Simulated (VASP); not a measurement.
# TaN (P6_3mc) in VASP: a series of runs

TaN is run at these levels: PBEsol; tasks: single point.

All numbers are computed with VASP 6.6.1; they aren't measurements. Logs are shortened: lines on timing, memory, paths and dates and some standing lists are left out, and cuts for length are marked.

### 1 The cell of the first run

Symmetry: P6_3mc, No. 186, hexagonal system. Conventional cell: a = 3.330 Å, b = 3.330 Å, c = 5.957 Å, α = 90.00°, β = 90.00°, γ = 120.00°. Within 2.6 Å of Ta (site symmetry 3m) lie 4 N at 1.93 to 2.19 Å. N (site symmetry 3m) has 4 Ta at 1.93 to 2.19 Å within 2.6 Å.

### 2 Single point, PBEsol (14.30 Å³/atom)

The input, INCAR:

```
PREC = Accurate
ENCUT = 520
EDIFF = 1E-7
ISMEAR = 0
SIGMA = 0.15
LREAL = False
LASPH = True
NELM = 60
ALGO = Normal
ISIF = 2
LWAVE = False
LCHARG = True
GGA = PS
LELF = True
LVHAR = True
NBANDS = 24
```

The input, KPOINTS:

```
regular mesh
0
Gamma
  18 18 8
```

The input, POSCAR:

```
TaN
1.0
    3.3302205552      0.0000000000      0.0000000000
   -1.6651102776      2.8840556010      0.0000000000
    0.0000000000      0.0000000000      5.9567655071
Ta N
2 2
Direct
    0.3333333333      0.6666666667      0.0301041378
    0.6666666667      0.3333333333      0.5301041378
    0.3333333333      0.6666666667      0.3548958622
    0.6666666667      0.3333333333      0.8548958622
```

Potentials or basis: VASP PAW PBE potentials, release 64 (Ta_pv, N).

On the command line:

```
> cat potpaw_PBE.64/Ta_pv/POTCAR potpaw_PBE.64/N/POTCAR > POTCAR
> mpirun -np 1 vasp_std > vasp.out
```

OUTCAR:

```text
PREC = Accurate
   ENCUT = 520
   EDIFF = 1E-7
   ISMEAR = 0
   LREAL = False
   LASPH = True
   NELM = 60
   ISIF = 2
   GGA = PS

 ion  position               nearest neighbor table
   1  0.333  0.667  0.030-   3 1.93   4 2.19   4 2.19   4 2.19   2 3.55   2 3.55   2 3.55   2 3.55
                             2 3.55   2 3.55
   2  0.667  0.333  0.530-   4 1.93   3 2.19   3 2.19   3 2.19   1 3.55   1 3.55   1 3.55   1 3.55
                             1 3.55   1 3.55
   3  0.333  0.667  0.355-   1 1.93   2 2.19   2 2.19   2 2.19
   4  0.667  0.333  0.855-   2 1.93   1 2.19   1 2.19   1 2.19

  LATTYP: Found a hexagonal cell.
 ALAT       =     3.3302205552
 C/A-ratio  =     1.7887000000

  Lattice vectors:

 A1 = (   3.3302205552,   0.0000000000,   0.0000000000)
 A2 = (  -1.6651102776,   2.8840556010,   0.0000000000)
 A3 = (   0.0000000000,   0.0000000000,   5.9567655071)

Analysis of symmetry for initial positions (statically):
=====================================================================
 Subroutine PRICEL returns:
 Original cell was already a primitive cell.

 Routine SETGRP: Setting up the symmetry group for a
 hexagonal supercell.

 Subroutine GETGRP returns: Found 12 space group operations
 (whereof  6 operations were pure point group operations)
 out of a pool of 24 trial point group operations.

The static configuration has the point symmetry C_3v.
 The point group associated with its full space group is C_6v.

Analysis of symmetry for dynamics (positions and initial velocities):
=====================================================================
 Subroutine PRICEL returns:
 Original cell was already a primitive cell.

 Routine SETGRP: Setting up the symmetry group for a
 hexagonal supercell.

 Subroutine GETGRP returns: Found 12 space group operations
 (whereof  6 operations were pure point group operations)
 out of a pool of 24 trial point group operations.

The dynamic configuration has the point symmetry C_3v.
 The point group associated with its full space group is C_6v.

 Subroutine INISYM returns: Found 12 space group operations
 (whereof  6 operations are pure point group operations),
 and found     1 'primitive' translations

----------------------------------------------------------------------------------------

                                     Primitive cell

  volume of cell :      57.2120

  direct lattice vectors                    reciprocal lattice vectors
     3.330220555  0.000000000  0.000000000     0.300280412  0.173366977  0.000000000
    -1.665110278  2.884055601  0.000000000     0.000000000  0.346733953  0.000000000
     0.000000000  0.000000000  5.956765507     0.000000000  0.000000000  0.167876341

  length of vectors
     3.330220555  3.330220555  5.956765507     0.346733953  0.346733953  0.167876341

  position of ions in fractional coordinates (direct lattice)
     0.333333333  0.666666667  0.030104138
     0.666666667  0.333333333  0.530104138
     0.333333333  0.666666667  0.354895862
     0.666666667  0.333333333  0.854895862

  ion indices of the primitive-cell ions
   primitive index   ion index
                 1           1
                 2           2
                 3           3
                 4           4

----------------------------------------------------------------------------------------

 KPOINTS: regular mesh

Automatic generation of k-mesh.
 Grid dimensions read from file:
 generate k-points for:   18   18    8

 Generating k-lattice:

  Cartesian coordinates                     Fractional coordinates (reciprocal lattice)
     0.016682245  0.009631499  0.000000000     0.055555556  0.000000000  0.000000000
     0.000000000  0.019262997  0.000000000     0.000000000  0.055555556  0.000000000
     0.000000000  0.000000000  0.020984543     0.000000000  0.000000000  0.125000000

  Length of vectors
     0.019262997  0.019262997  0.020984543

  Shift w.r.t. Gamma in fractional coordinates (k-lattice)
     0.000000000  0.000000000  0.000000000

 Subroutine IBZKPT returns following result:
[... 55 lines left out ...]
     24      11.3298      0.00000

 k-point     4 :       0.1667    0.0000    0.0000
  band No.  band energies     occupation
      1     -30.1207      2.00000
      2     -29.8549      2.00000
      3     -29.7623      2.00000
      4     -29.7342      2.00000
      5     -29.7084      2.00000
      6     -29.6714      2.00000
[... 16 lines left out ...]
     23      11.0648      0.00000
     24      11.5326      0.00000

 k-point     5 :       0.2222    0.0000    0.0000
  band No.  band energies     occupation
      1     -30.1013      2.00000
      2     -29.8604      2.00000
      3     -29.8101      2.00000
      4     -29.7837      2.00000
      5     -29.7212      2.00000
      6     -29.6812      2.00000
[... 16 lines left out ...]
     23      10.7942      0.00000
     24      11.9904      0.00000

 k-point     6 :       0.2778    0.0000    0.0000
  band No.  band energies     occupation
      1     -30.0793      2.00000
      2     -29.8685      2.00000
      3     -29.8605      2.00000
      4     -29.8349      2.00000
      5     -29.7347      2.00000
      6     -29.6917      2.00000
[... 16 lines left out ...]
     23      10.4898      0.00000
     24      11.9143      0.00000
[... 379 lines left out ...]
 k-point    21 :       0.2222    0.1111    0.0000
  band No.  band energies     occupation
      1     -30.0720      2.00000
      2     -29.8716      2.00000
      3     -29.8623      2.00000
      4     -29.8455      2.00000
      5     -29.7454      2.00000
      6     -29.7075      2.00000
[... 16 lines left out ...]
     23      10.4188      0.00000
     24      11.8087      0.00000

 k-point    22 :       0.2778    0.1111    0.0000
  band No.  band energies     occupation
      1     -30.0500      2.00000
      2     -29.9043      2.00000
      3     -29.8910      2.00000
      4     -29.8746      2.00000
      5     -29.7620      2.00000
      6     -29.7201      2.00000
[... 16 lines left out ...]
     23      10.1445      0.00000
     24      11.2651      0.00000

 k-point    23 :       0.3333    0.1111    0.0000
  band No.  band energies     occupation
      1     -30.0306      2.00000
      2     -29.9369      2.00000
      3     -29.9209      2.00000
      4     -29.8870      2.00000
      5     -29.7754      2.00000
      6     -29.7303      2.00000
[... 16 lines left out ...]
     23      10.4050      0.00000
     24      10.7905      0.00000

 k-point    24 :       0.3889    0.1111    0.0000
  band No.  band energies     occupation
      1     -30.0178      2.00000
      2     -29.9542      2.00000
      3     -29.9429      2.00000
      4     -29.8963      2.00000
      5     -29.7842      2.00000
      6     -29.7370      2.00000
[... 16 lines left out ...]
     23      10.3295      0.00000
     24      10.8489      0.00000

 [... further k-points ...]

------------------------ aborting loop because EDIFF is reached ----------------------------------------

  FORCE on cell =-STRESS in cart. coord.  units (eV):
  Direction    XX          YY          ZZ          XY          YZ          ZX
  --------------------------------------------------------------------------------------
  -------------------------------------------------------------------------------------
  Total       -8.9585886     -8.9585886     -2.1652554      0.0000000      0.0000000      0.0000000
  in kB     -250.8782693   -250.8782693    -60.6362839      0.0000000      0.0000000      0.0000000
  external PRESSURE =    -187.4642741 kB  Pullay stress =       0.0000000 kB

 VOLUME and BASIS-vectors are now :
 -----------------------------------------------------------------------------
  energy-cutoff  :      520.00
  volume of cell :       57.21
      direct lattice vectors                 reciprocal lattice vectors
     3.330220555  0.000000000  0.000000000     0.300280412  0.173366977  0.000000000
    -1.665110278  2.884055601  0.000000000     0.000000000  0.346733953  0.000000000
     0.000000000  0.000000000  5.956765507     0.000000000  0.000000000  0.167876341

 POSITION                                       TOTAL-FORCE (eV/Angst)
 -----------------------------------------------------------------------------------
     -0.00000      1.92270      0.17932        -0.000000      0.000000     -1.233693
      1.66511      0.96135      3.15771        -0.000000     -0.000000     -1.233693
     -0.00000      1.92270      2.11403         0.000000     -0.000000      1.233693
      1.66511      0.96135      5.09241        -0.000000     -0.000000      1.233693
 -----------------------------------------------------------------------------------
    total drift:                               -0.000000      0.000000     -0.000744

  FREE ENERGIE OF THE ION-ELECTRON SYSTEM (eV)
  ---------------------------------------------------
  free  energy   TOTEN  =       -45.2259512805 eV

  energy  without entropy=      -45.2158054449  energy(sigma->0) =      -45.22087836
```

Wall time 1.9 min (1 thread of Intel Xeon 6975P-C (Granite Rapids), shared host); peak memory 0.34 GiB.

What came out:

| Quantity | Value |
| --- | --- |
| Free energy | -45.2260 eV |
| Pressure | -18.7 GPa |
| Largest force | 1.234 eV/Å |
| Band gap on the k mesh | zero (bands 16 and 17 overlap by 0.61 eV) |

Forces on the atoms (eV/Å):
```
Ta   0.000  0.000 -1.234
Ta   0.000  0.000 -1.234
N    0.000  0.000  1.234
N    0.000  0.000  1.234
```

Stress tensor (GPa, compression positive):
```
-25.09   0.00   0.00
  0.00 -25.09   0.00
  0.00   0.00  -6.06
```

Caveat: the stress differs along the axes, from -25 to -6 GPa; the PAW data sets were made with another functional, which shifts forces and pressure a little; spin-orbit coupling is left out, which moves the levels of the heavy elements.

### 3 Single point, PBEsol

This run uses another cell than the first one, of 12.77 Å³/atom.

The input, INCAR:

```
SYSTEM = TaN
PREC     = Accurate       ! precision mode
ENCUT    = 520            ! plane-wave cutoff, eV
EDIFF    = 1E-7           ! SCF threshold, eV
ISMEAR   = 0              ! smearing method
SIGMA    = 0.15           ! smearing width, eV
LREAL    = .FALSE.        ! projectors in reciprocal space
LASPH    = .TRUE.         ! aspherical terms in the spheres
NELM     = 80             ! most SCF steps
ALGO     = Normal         ! electronic algorithm
ISIF     = 2              ! what is computed and relaxed
LWAVE    = .FALSE.        ! write WAVECAR
LCHARG   = .FALSE.        ! write CHGCAR
GGA      = PS             ! functional
NBANDS   = 24             ! bands
```

The input, KPOINTS:

```
Automatic mesh
0
G
  18 18 8
  0 0 0
```

The input, POSCAR:

```
TaN
1.0
    3.1219875651      0.0000000000      0.0000000000
   -1.5609937826      2.7037205417      0.0000000000
    0.0000000000      0.0000000000      6.0516298700
Ta N
2 2
Direct
    0.3333333333      0.6666666667      0.0301041378
    0.6666666667      0.3333333333      0.5301041378
    0.3333333333      0.6666666667      0.3548958622
    0.6666666667      0.3333333333      0.8548958622
```

Potentials or basis: VASP PAW PBE potentials, release 64 (Ta_pv, N).

On the command line:

```
> cat potpaw_PBE.64/Ta_pv/POTCAR potpaw_PBE.64/N/POTCAR > POTCAR
> mpirun -np 1 vasp_std > vasp.out
```

Wall time 73 s (1 thread of Intel Xeon 6975P-C (Granite Rapids), shared host); peak memory 0.32 GiB.

The run converged. Its results:

```
Free energy            : -45.8128 eV
Pressure               : 0.8 GPa
Largest force          : 0.024 eV/Å
Band gap on the k mesh : zero (bands 16 and 17 overlap by 0.50 eV)
```

Forces in eV/Å, atoms in the order of the input:
```
Ta   0.000  0.000 -0.024
Ta   0.000  0.000 -0.024
N    0.000  0.000  0.024
N    0.000  0.000  0.024
```

Stress tensor (GPa, compression positive):
```
0.57 0.00 0.00
0.00 0.57 0.00
0.00 0.00 1.32
```

Levels at points of the mesh, in eV from the Fermi level:
| k point | band 14 | band 15 | band 16 | band 17 | band 18 | band 19 |
| --- | --- | --- | --- | --- | --- | --- |
| (0.00, 0.00, 0.00) | -4.60 | -0.79 | -0.66 | 0.12 | 0.12 | 2.22 |
| (0.50, 0.00, 0.00) | -3.73 | -2.37 | -0.48 | 1.20 | 2.21 | 2.73 |
| (0.00, 0.00, 0.50) | -5.09 | 0.27 | 0.27 | 0.98 | 0.98 | 0.98 |
| (0.50, 0.00, 0.50) | -4.86 | -0.94 | -0.94 | 1.51 | 1.51 | 3.38 |

Caveat: the PAW data sets were made with another functional, which shifts forces and pressure a little; spin-orbit coupling is left out, which moves the levels of the heavy elements.

### 4 Single point, PBEsol (13.79 Å³/atom)

This run uses another cell than the first one, of 13.79 Å³/atom.

The input, INCAR:

```
SYSTEM = TaN
PREC     = Accurate       ! precision mode
ENCUT    = 520            ! plane-wave cutoff, eV
EDIFF    = 1E-6           ! SCF threshold, eV
ISMEAR   = 0              ! smearing method
SIGMA    = 0.15           ! smearing width, eV
LREAL    = .False.        ! projectors in reciprocal space
LASPH    = .True.         ! aspherical terms in the spheres
NELM     = 100            ! most SCF steps
ALGO     = Normal         ! electronic algorithm
ISIF     = 2              ! what is computed and relaxed
LWAVE    = .False.        ! write WAVECAR
LCHARG   = .False.        ! write CHGCAR
GGA      = PS             ! functional
NBANDS   = 24             ! bands
```

The input, KPOINTS:

```
Automatic mesh
0
Gamma
  18 18 8
  0 0 0
```

The input, POSCAR:

```
TaN
1.0
    3.0769174700      0.0000000000      0.0000000000
   -1.5384587350      2.6646886944      0.0000000000
    0.0000000000      0.0000000000      6.7286031235
Ta N
2 2
Direct
    0.3333333333      0.6666666667      0.0301041378
    0.6666666667      0.3333333333      0.5301041378
    0.3333333333      0.6666666667      0.3548958622
    0.6666666667      0.3333333333      0.8548958622
```

On the command line:

```
> cat potpaw_PBE.64/Ta_pv/POTCAR potpaw_PBE.64/N/POTCAR > POTCAR
> mpirun -np 1 vasp_std > vasp.out
```

It took 78 s on 1 thread of Intel Xeon 6975P-C (Granite Rapids), shared host; peak memory 0.33 GiB.

The run converged. Its results:

- Free energy: -44.9187 eV
- Pressure: -19.9 GPa
- Largest force: 0.994 eV/Å
- Band gap on the k mesh: 0.02 eV (least direct gap 0.41 eV)

Forces in eV/Å, atoms in the order of the input:
```
Ta   0.000  0.000  0.994
Ta   0.000  0.000  0.994
N    0.000  0.000 -0.994
N    0.000  0.000 -0.994
```

Stress tensor (GPa, compression positive):
```
 -6.42   0.00   0.00
  0.00  -6.42   0.00
  0.00   0.00 -46.84
```

Levels at points of the mesh, in eV from the valence-band top:
| k point | band 12 | band 13 | band 14 | band 15 | band 16 | band 17 | band 18 | band 19 | band 20 | band 21 |
| --- | --- | --- | --- | --- | --- | --- | --- | --- | --- | --- |
| (0.00, 0.00, 0.00) | -4.04 | -3.53 | -3.53 | -1.02 | -0.19 | 0.81 | 0.81 | 2.12 | 2.12 | 3.33 |
| (0.50, 0.00, 0.00) | -4.27 | -4.18 | -2.98 | -1.90 | -0.41 | 0.78 | 1.90 | 3.12 | 4.08 | 4.27 |
| (0.00, 0.00, 0.50) | -3.80 | -3.80 | -3.80 | -0.14 | -0.14 | 1.32 | 1.32 | 1.32 | 1.32 | 4.58 |
| (0.50, 0.00, 0.50) | -4.78 | -3.70 | -3.70 | -0.99 | -0.99 | 1.22 | 1.22 | 3.86 | 3.86 | 4.68 |

Caveat: the stress differs along the axes, from -47 to -6 GPa; the PAW data sets were made with another functional, which shifts forces and pressure a little; spin-orbit coupling is left out, which moves the levels of the heavy elements.

### 5 Single point, PBEsol (14.30 Å³/atom)

The input, INCAR:

```
SYSTEM = TaN
PREC = Accurate
ENCUT = 520
EDIFF = 1E-7
ISMEAR = 0
SIGMA = 0.15
LREAL = .FALSE.
LASPH = .TRUE.
NELM = 80
ALGO = Normal
ISIF = 2
LWAVE = .FALSE.
LCHARG = .FALSE.
GGA = PS
NBANDS = 24
```

The input, KPOINTS:

```
regular mesh
0
G
  18 18 8
  0 0 0
```

The input, POSCAR:

```
TaN
1.0
    3.1144579936      0.0000000000      0.0000000000
   -1.5572289968      2.6971997415      0.0000000000
    0.0000000000      0.0000000000      6.8106967404
Ta N
2 2
Direct
    0.3333333333      0.6666666667      0.0301041378
    0.6666666667      0.3333333333      0.5301041378
    0.3333333333      0.6666666667      0.3548958622
    0.6666666667      0.3333333333      0.8548958622
```

On the command line:

```
> cat potpaw_PBE.64/Ta_pv/POTCAR potpaw_PBE.64/N/POTCAR > POTCAR
> mpirun -np 1 vasp_std > vasp.out
```

Run time: 87 s. Hardware: 1 thread of Intel Xeon 6975P-C (Granite Rapids), shared host; peak memory 0.34 GiB.

It converged, with:

| Property | Result |
| --- | --- |
| Free energy | -44.6252 eV |
| Pressure | -26.1 GPa |
| Largest force | 0.732 eV/Å |
| Band gap on the k mesh | 0.04 eV (least direct gap 0.39 eV) |

Forces in eV/Å, atoms in the order of the input:
```
Ta   0.000  0.000  0.732
Ta   0.000  0.000  0.732
N    0.000  0.000 -0.732
N    0.000  0.000 -0.732
```

Stress tensor (GPa, compression positive):
```
-13.24   0.00   0.00
  0.00 -13.24   0.00
  0.00   0.00 -51.82
```

Levels at points of the mesh, in eV from the valence-band top:
```csv
k point,band 13,band 14,band 15,band 16,band 17,band 18,band 19,band 20
"(0.00, 0.00, 0.00)",-3.38,-3.38,-1.06,-0.17,0.80,0.80,2.03,2.03
"(0.50, 0.00, 0.00)",-4.07,-2.87,-1.78,-0.42,0.74,1.82,3.00,3.89
"(0.00, 0.00, 0.50)",-3.64,-3.64,-0.15,-0.15,1.28,1.28,1.28,1.28
"(0.50, 0.00, 0.50)",-3.55,-3.55,-0.94,-0.94,1.17,1.17,3.69,3.69
```

Caveat: the stress differs along the axes, from -52 to -13 GPa; the PAW data sets were made with another functional, which shifts forces and pressure a little; spin-orbit coupling is left out, which moves the levels of the heavy elements.

### 6 Overview

| cell | gap on the mesh (eV) | pressure (GPa) | largest force (eV/Å) |
| --- | --- | --- | --- |
| a = 3.330, b = 3.330, c = 5.957 Å, angles 90.0, 90.0, 120.0°, 4 atoms | none | -18.7 | 1.23 |
| a = 3.122, b = 3.122, c = 6.052 Å, angles 90.0, 90.0, 120.0°, 4 atoms | none | 0.8 | 0.02 |
| a = 3.077, b = 3.077, c = 6.729 Å, angles 90.0, 90.0, 120.0°, 4 atoms | 0.02 | -19.9 | 0.99 |
| a = 3.114, b = 3.114, c = 6.811 Å, angles 90.0, 90.0, 120.0°, 4 atoms | 0.04 | -26.1 | 0.73 |

Alike in all rows: task single point; level PBEsol; potentials or basis VASP PAW PBE potentials, release 64 (Ta_pv, N); no spin polarisation; k mesh 18 × 18 × 8; cutoff (eV) 520; smearing gaussian 0.15 eV.

Caveats: the PAW data sets were made with another functional, which shifts forces and pressure a little; spin-orbit coupling is left out, which moves the levels of the heavy elements; the stress differs along the axes, from -25 to -6 GPa (at least some runs); the stress differs along the axes, from -47 to -6 GPa (at least some runs); the stress differs along the axes, from -52 to -13 GPa (at least some runs).

Total energies depend on the potentials used, so only differences within one code and one set of settings carry meaning.
